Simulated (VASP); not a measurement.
# HgTe (P3_121) in VASP: single point with r2SCAN

Aim: the single point of HgTe with r2SCAN.

Everything below comes from runs of VASP 6.6.1. Logs are shortened: lines on timing, memory, paths and dates and some standing lists are left out, and cuts for length are marked.

## Step 1: The cell of the first run

Symmetry: P3_121, No. 152, trigonal system. The conventional cell has a = 4.655 Å, b = 4.655 Å, c = 10.423 Å, α = 90.00°, β = 90.00°, γ = 120.00°. Hg (site symmetry 2) has 6 Te at 2.72 to 3.69 Å within 3.7 Å. Within 3.7 Å of Te (site symmetry 2) lie 6 Hg at 2.72 to 3.69 Å.

## Step 2: Single point, r2SCAN

Input file POSCAR:

```
HgTe
1.0
    4.6554375016      0.0000000000      0.0000000000
   -2.3277187508      4.0317271421      0.0000000000
    0.0000000000      0.0000000000     10.4231886400
Hg Te
3 3
Direct
    0.3161415300      0.3161415300      0.0000000000
    0.0000000000      0.6838584700      0.6666666667
    0.6838584700      0.0000000000      0.3333333333
    0.4855709500      0.4855709500      0.5000000000
    0.0000000000      0.5144290500      0.1666666667
    0.5144290500      0.0000000000      0.8333333333
```

Input file INCAR.step1:

```
  PREC = Accurate
  ENCUT = 520
  ISMEAR = 0
  SIGMA = 0.05
  LREAL = False
  LASPH = True
  NELM = 100
  NBANDS = 36
  GGA = PE
  ALGO = Normal
  EDIFF = 1E-4
  LWAVE = True
  LCHARG = False
```

Input file INCAR.step2:

```
  PREC = Accurate
  ENCUT = 520
  EDIFF = 1E-6
  ISMEAR = 0
  SIGMA = 0.05
  LREAL = False
  LASPH = True
  NELM = 100
  ALGO = Normal
  ISIF = 2
  LWAVE = False
  LCHARG = False
  METAGGA = R2SCAN
  LMIXTAU = True
  NBANDS = 36
  ISTART = 1
```

Input file KPOINTS:

```
regular mesh
0
Gamma
  6 6 4
```

Potentials or basis: VASP PAW PBE potentials, release 64 (Hg, Te).

Run with:

```sh
$ cat potpaw_PBE.64/Hg/POTCAR potpaw_PBE.64/Te/POTCAR > POTCAR
$ cp INCAR.step1 INCAR
$ mpirun -np 1 vasp_std > vasp.out
$ cp INCAR.step2 INCAR
$ mpirun -np 1 vasp_std > vasp.out
```

OUTCAR:

```text
PREC = Accurate
   ENCUT = 520
   EDIFF = 1E-6
   ISMEAR = 0
   LREAL = False
   LASPH = True
   NELM = 100
   ISIF = 2
   METAGGA = R2SCAN
   ISTART = 1

 ion  position               nearest neighbor table
   1  0.316  0.316  0.000-   6 2.72   5 2.72   6 3.33   5 3.33   5 3.69   6 3.69
   2  0.000  0.684  0.667-   6 2.72   4 2.72   6 3.33   4 3.33   6 3.69   4 3.69
   3  0.684  0.000  0.333-   5 2.72   4 2.72   5 3.33   4 3.33   5 3.69   4 3.69
   4  0.486  0.486  0.500-   3 2.72   2 2.72   3 3.33   2 3.33   2 3.69   3 3.69
   5  0.000  0.514  0.167-   3 2.72   1 2.72   3 3.33   1 3.33   3 3.69   1 3.69
   6  0.514  0.000  0.833-   2 2.72   1 2.72   2 3.33   1 3.33   2 3.69   1 3.69

  LATTYP: Found a hexagonal cell.
 ALAT       =     4.6554375016
 C/A-ratio  =     2.2389278422

  Lattice vectors:

 A1 = (   4.6554375016,   0.0000000000,   0.0000000000)
 A2 = (  -2.3277187508,   4.0317271421,   0.0000000000)
 A3 = (   0.0000000000,   0.0000000000,  10.4231886400)

Analysis of symmetry for initial positions (statically):
=====================================================================
 Subroutine PRICEL returns:
 Original cell was already a primitive cell.

 Routine SETGRP: Setting up the symmetry group for a
 hexagonal supercell.

 Subroutine GETGRP returns: Found  6 space group operations
 (whereof  2 operations were pure point group operations)
 out of a pool of 24 trial point group operations.

The static configuration has the point symmetry C_2 .
 The point group associated with its full space group is D_3 .

Analysis of symmetry for dynamics (positions and initial velocities):
=====================================================================
 Subroutine PRICEL returns:
 Original cell was already a primitive cell.

 Routine SETGRP: Setting up the symmetry group for a
 hexagonal supercell.

 Subroutine GETGRP returns: Found  6 space group operations
 (whereof  2 operations were pure point group operations)
 out of a pool of 24 trial point group operations.

The dynamic configuration has the point symmetry C_2 .
 The point group associated with its full space group is D_3 .

 Subroutine INISYM returns: Found  6 space group operations
 (whereof  2 operations are pure point group operations),
 and found     1 'primitive' translations

----------------------------------------------------------------------------------------

                                     Primitive cell

  volume of cell :     195.6376

  direct lattice vectors                    reciprocal lattice vectors
     4.655437502  0.000000000  0.000000000     0.214802583  0.124016329  0.000000000
    -2.327718751  4.031727142  0.000000000     0.000000000  0.248032658  0.000000000
     0.000000000  0.000000000 10.423188640     0.000000000  0.000000000  0.095939931

  length of vectors
     4.655437502  4.655437502 10.423188640     0.248032658  0.248032658  0.095939931

  position of ions in fractional coordinates (direct lattice)
     0.316141530  0.316141530  0.000000000
     0.000000000  0.683858470  0.666666667
     0.683858470  0.000000000  0.333333333
     0.485570950  0.485570950  0.500000000
     0.000000000  0.514429050  0.166666667
     0.514429050  0.000000000  0.833333333

  ion indices of the primitive-cell ions
   primitive index   ion index
                 1           1
                 2           2
                 3           3
                 4           4
                 5           5
                 6           6

----------------------------------------------------------------------------------------

 KPOINTS: regular mesh

Automatic generation of k-mesh.
 Grid dimensions read from file:
 generate k-points for:    6    6    4

 Generating k-lattice:

  Cartesian coordinates                     Fractional coordinates (reciprocal lattice)
     0.035800430  0.020669388  0.000000000     0.166666667 -0.000000000  0.000000000
     0.000000000  0.041338776  0.000000000     0.000000000  0.166666667  0.000000000
     0.000000000  0.000000000  0.023984983     0.000000000  0.000000000  0.250000000

  Length of vectors
     0.041338776  0.041338776  0.023984983

  Shift w.r.t. Gamma in fractional coordinates (k-lattice)
     0.000000000  0.000000000  0.000000000

 Subroutine IBZKPT returns following result:
 ===========================================

 Found     24 irreducible k-points:

 Following reciprocal coordinates:
            Coordinates               Weight
  0.000000  0.000000  0.000000      1.000000
  0.166667 -0.000000  0.000000      6.000000
  0.333333 -0.000000  0.000000      6.000000
  0.500000 -0.000000  0.000000      3.000000
  0.166667  0.166667  0.000000      6.000000
  0.333333  0.166667  0.000000     12.000000
[... 16 lines left out ...]
  0.333333  0.166667  0.500000     12.000000
  0.333333  0.333333  0.500000      2.000000
   k-points           NKPTS =     24   k-points in BZ     NKDIM =     24   number of bands    NBANDS=     36
   number of dos      NEDOS =    301   number of ions     NIONS =      6
   total plane-waves  NPLWV = 103680
   dimension x,y,z NGX =    36 NGY =   36 NGZ =   80
   dimension x,y,z NGXF=    72 NGYF=   72 NGZF=  160
   ions per type =               3   3
   NGX,Y,Z   is equivalent  to a cutoff of  12.86, 12.86, 12.76 a.u.
   NGXF,Y,Z  is equivalent  to a cutoff of  25.71, 25.71, 25.52 a.u.
 SYSTEM =  unknown system
   PREC   = accura    normal or accurate (medium, high low for compatibility)
   ISTART =      1    job   : 0-new  1-cont  2-samecut
   ICHARG =      0    charge: 1-file 2-atom 10-const
   ISPIN  =      1    spin polarized calculation?
   LNONCOLLINEAR =      F non collinear calculations
   LSORBIT =      F    spin-orbit coupling
   LASPH  =      T    aspherical Exc in radial PAW
   ENCUT  =  520.0 eV  38.22 Ry    6.18 a.u.   8.66  8.66 19.38*2*pi/ulx,y,z
   NELM   =    100;   NELMIN=  2; NELMDL=  0     # of ELM steps
   EDIFF  = 0.1E-05   stopping-criterion for ELM
   LREAL  =      F    real-space projection
   EDIFFG = 0.1E-04   stopping-criterion for IOM
   NSW    =      0    number of steps for IOM
   IBRION =     -1    ionic relax: 0-MD 1-quasi-New 2-CG
   NFREE  =      0    steps in history (QN), initial steepest desc. (CG)
   ISIF   =      2    stress and relaxation
   ISYM   =      2    0-nonsym 1-usesym 2-fastsym
   POTIM  = 0.5000    time-step for ionic-motion
   TEBEG  =    0.0;   TEEND  =   0.0 temperature during run
   PSTRESS=    0.0 pullay stress
   NELECT =      54.0000    total number of electrons
   NUPDOWN=      -1.0000    fix difference up-down
   EMIN   =  10.00;   EMAX   =-10.00  energy-range for DOS
   EFERMI =   0.00;   METHOD = LEGACY
   ISMEAR =     0;   SIGMA  =   0.05  broadening in eV -4-tet -1-fermi 0-gaus
   EFERMI_NEDOS =   21; number of points for ismear=-14 and -15
   IALGO  =     38    algorithm
   IMIX   =      4    mixing-type and parameters
     AMIX     =   0.40;   BMIX     =  1.00
     AMIX_MAG =   1.60;   BMIX_MAG =  1.00
  volume/ion in A,a.u.               =      32.61       220.04
  Fermi-wavevector in a.u.,A,eV,Ry     =   1.065914  2.014285 15.458556  1.136172
  Thomas-Fermi vector in A             =   2.201481
   LORBIT       =      0    0 simple, 1 ext, 2 COOP (PROOUT), +10 PAW based schemes
   METAGGA = R2SCAN    functional components
   LHFCALC =     F    Hartree Fock is set to
   AEXX    =    0.0000 exact exchange contribution
   IVDW    =     0    specifies the selected vdW correction
   LEPSILON=     F    determine dielectric tensor
   LRPA    =     F    only Hartree local field effects (RPA)
 non-spin polarized calculation
 Gauss-broadening in eV      SIGMA  =   0.05
  energy-cutoff  :      520.00
  volume of cell :      195.64
 maximum number of plane-waves:      5293
 NGX is ok and might be reduce to    36
   NGX = 17   NGY = 17   NGZ = 39

 number of electron      53.9999996 magnetization

 Free energy of the ion-electron system (eV)
  ---------------------------------------------------
  ext. energy  EPLUGINS =         0.00000000
  ---------------------------------------------------
  free energy    TOTEN  =      -225.26914433 eV

  energy without entropy =     -225.26914433  energy(sigma->0) =     -225.26914433

 E-fermi :   3.2582     XC(G=0):  -9.6030

 val. band max:        3.0040537102   @ k =   0.0000   0.0000   0.5000
 cond. band min:       3.8506515383   @ k =   0.0000   0.0000   0.0000
 fundamental gap:      0.8465978281
 Fermi energy:         3.2582131059

 k-point     1 :       0.0000    0.0000    0.0000
  band No.  band energies     occupation
      1      -9.2447      2.00000
      2      -8.3513      2.00000
      3      -8.3513      2.00000
      4      -4.5289      2.00000
      5      -4.5289      2.00000
      6      -4.2434      2.00000
[... 28 lines left out ...]
     35       7.9585      0.00000
     36       8.7604      0.00000

 k-point     2 :       0.1667   -0.0000    0.0000
  band No.  band energies     occupation
      1      -9.1128      2.00000
      2      -8.3340      2.00000
      3      -8.2960      2.00000
      4      -4.5553      2.00000
      5      -4.5404      2.00000
      6      -4.2278      2.00000
[... 28 lines left out ...]
     35       8.1591      0.00000
     36       8.7146      0.00000

 k-point     3 :       0.3333   -0.0000    0.0000
  band No.  band energies     occupation
      1      -8.8017      2.00000
      2      -8.3234      2.00000
      3      -8.1809      2.00000
      4      -4.5450      2.00000
      5      -4.5072      2.00000
      6      -4.2332      2.00000
[... 28 lines left out ...]
     35       9.0206      0.00000
     36       9.4631      0.00000
[... 742 lines left out ...]
 k-point    23 :       0.3333    0.1667    0.5000
  band No.  band energies     occupation
      1      -8.5438      2.00000
      2      -8.4444      2.00000
      3      -8.0816      2.00000
      4      -4.7941      2.00000
      5      -4.1962      2.00000
      6      -4.1442      2.00000
[... 28 lines left out ...]
     35       9.0012      0.00000
     36       9.6751      0.00000

 k-point    24 :       0.3333    0.3333    0.5000
  band No.  band energies     occupation
      1      -8.4155      2.00000
      2      -8.4155      2.00000
      3      -8.1237      2.00000
      4      -4.7853      2.00000
      5      -4.1335      2.00000
      6      -4.1335      2.00000
[... 28 lines left out ...]
     35       9.3861      0.00000
     36       9.3861      0.00000

------------------------ aborting loop because EDIFF is reached ----------------------------------------

  FORCE on cell =-STRESS in cart. coord.  units (eV):
  Direction    XX          YY          ZZ          XY          YZ          ZX
  --------------------------------------------------------------------------------------
  -------------------------------------------------------------------------------------
  Total        0.0327595      0.0327595     -0.1401748      0.0000000      0.0000000     -0.0000000
  in kB        0.2682849      0.2682849     -1.1479642      0.0000000      0.0000000     -0.0000000
  external PRESSURE =      -0.2037981 kB  Pullay stress =       0.0000000 kB

 VOLUME and BASIS-vectors are now :
 -----------------------------------------------------------------------------
  energy-cutoff  :      520.00
  volume of cell :      195.64
      direct lattice vectors                 reciprocal lattice vectors
     4.655437502  0.000000000  0.000000000     0.214802583  0.124016329  0.000000000
    -2.327718751  4.031727142  0.000000000     0.000000000  0.248032658  0.000000000
     0.000000000  0.000000000 10.423188640     0.000000000  0.000000000  0.095939931

 POSITION                                       TOTAL-FORCE (eV/Angst)
 -----------------------------------------------------------------------------------
      0.73589      1.27460      0.00000        -0.002985     -0.005169     -0.000000
     -1.59183      2.75713      6.94879        -0.002985      0.005169     -0.000000
      3.18366      0.00000      3.47440         0.005969      0.000000      0.000000
      1.13027      1.95769      5.21159        -0.000496     -0.000859     -0.000000
     -1.19745      2.07404      1.73720        -0.000496      0.000859     -0.000000
      2.39489      0.00000      8.68599         0.000992      0.000000      0.000000
 -----------------------------------------------------------------------------------
    total drift:                                0.000002      0.000003      0.000000

  FREE ENERGIE OF THE ION-ELECTRON SYSTEM (eV)
  ---------------------------------------------------
  free  energy   TOTEN  =      -225.2691443273 eV

  energy  without entropy=     -225.2691443273  energy(sigma->0) =     -225.26914433
```

Run time: 8.2 min. Hardware: 1 thread of Intel Xeon Platinum 8259CL at 2.50GHz (Skylake/Cascade Lake), shared host; peak memory 0.42 GiB.

What came out:

| Item | Value |
| --- | --- |
| Free energy | -225.2691 eV |
| Pressure | 0.0 GPa |
| Largest force | 0.006 eV/Å |
| Band gap on the k mesh | 0.85 eV (least direct gap 1.03 eV) |

Forces on the atoms (eV/Å):
```
Hg  -0.003 -0.005  0.000
Hg  -0.003  0.005  0.000
Hg   0.006  0.000  0.000
Te   0.000 -0.001  0.000
Te   0.000  0.001  0.000
Te   0.001  0.000  0.000
```

Stress tensor (GPa, compression positive):
```
 0.03  0.00  0.00
 0.00  0.03  0.00
 0.00  0.00 -0.11
```

Caveat: the PAW data sets were made with another functional, which shifts forces and pressure a little; spin-orbit coupling is left out, which moves the levels of the heavy elements.
